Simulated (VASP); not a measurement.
Wanted: the native input for a VASP 6.6.1 run.

| Quantity | Value |
| --- | --- |
| Task | single point |
| Functional | LDA |
| Potentials or basis | VASP PAW LDA potentials, release 64 (Ac, Se) |
| Cutoff | 520 eV |
| k mesh | 8 × 8 × 8 |
| Occupations | gaussian, width 0.05 eV |
| Spin | no spin polarisation |
| Dipole correction | no |
| Further INCAR settings | ALGO = Normal; EDIFF = 1e-06; NBANDS = 16 |

The structure of AcSe lies in POSCAR:

```
AcSe
1.0
    0.0000000000      3.2478376148      3.2478376148
    3.2478376148      0.0000000000      3.2478376148
    3.2478376148      3.2478376148      0.0000000000
Ac Se
1 1
Direct
    0.5000000000      0.5000000000      0.5000000000
    0.0000000000      0.0000000000      0.0000000000
```

One way to write it, as run:

INCAR

```
ALGO = Normal
EDIFF = 1E-6
ENCUT = 520
GGA = CA
ISIF = 2
ISMEAR = 0
LASPH = True
LCHARG = False
LREAL = False
LWAVE = False
NBANDS = 16
NELM = 100
PREC = Accurate
SIGMA = 0.05
```

KPOINTS

```
k-points
0
Gamma
  8 8 8
```

Potentials or basis: VASP PAW LDA potentials, release 64 (Ac, Se).

Command:

```sh
$ cat potpaw_LDA.64/Ac/POTCAR potpaw_LDA.64/Se/POTCAR > POTCAR
$ mpirun -np 1 vasp_std > vasp.out
```

Results of the run:

```json
{
  "Pressure": "-7.5 GPa",
  "Band gap on the k mesh": "zero (an odd number of electrons rules out a gap without spin polarisation)"
}
```

Caveat: the cell stands under tension; spin-orbit coupling is left out, which moves the levels of the heavy elements; an odd number of electrons without spin polarisation forces a metal; a magnetic or distorted state may lie lower.

It took 32 s on 1 thread of Intel(R) Xeon(R) Platinum 8259CL CPU @ 2.50GHz (Skylake/Cascade Lake), on a shared host, peak memory 0.2 GiB.
